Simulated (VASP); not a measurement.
Here is a VASP 6.6.1 calculation.

The input INCAR:

```
SYSTEM = Cr
ALGO = Normal ; EDIFF = 1E-6
ENCUT = 520 ; GGA = PE
ISIF = 2 ; ISMEAR = 0
LASPH = .True. ; LCHARG = .False.
LREAL = .False. ; LWAVE = .False.
NBANDS = 12 ; NELM = 80
PREC = Accurate ; SIGMA = 0.1
```

KPOINTS

```
k-points
0
Gamma
  12 12 24
  0 0 0
```

Contents of POSCAR:

```
Cr
1.0
    2.8478300082      0.0000000000      0.0000000000
    0.0000000000      2.8478300082      0.0000000000
    1.4239150041     -1.4239150041      1.4239150041
Cr
1
Direct
    0.0000000000      0.0000000000      0.0000000000
```

Potentials or basis: VASP PAW PBE potentials, release 64 (Cr_pv).

Launch:

```bash
$ cat potpaw_PBE.64/Cr_pv/POTCAR > POTCAR
$ mpirun -np 1 vasp_std > vasp.out
```

Q: Estimate the band gap on the k mesh.

A: Zero (bands 6 and 7 overlap by 3.36 eV).

Q: Estimate the pressure.

A: -0.5 GPa.

Caveat: an empty level that is flat over the whole mesh can mark a ghost state of the potentials, or a narrow d or f band; the run has no spin polarisation. Spin polarisation is off, so any magnetic state and its effect on volume and gap are missing.

Timing: the PBE single point behind this took 14 s on one MPI rank of Intel Xeon 8259CL. The machine was shared with other jobs.
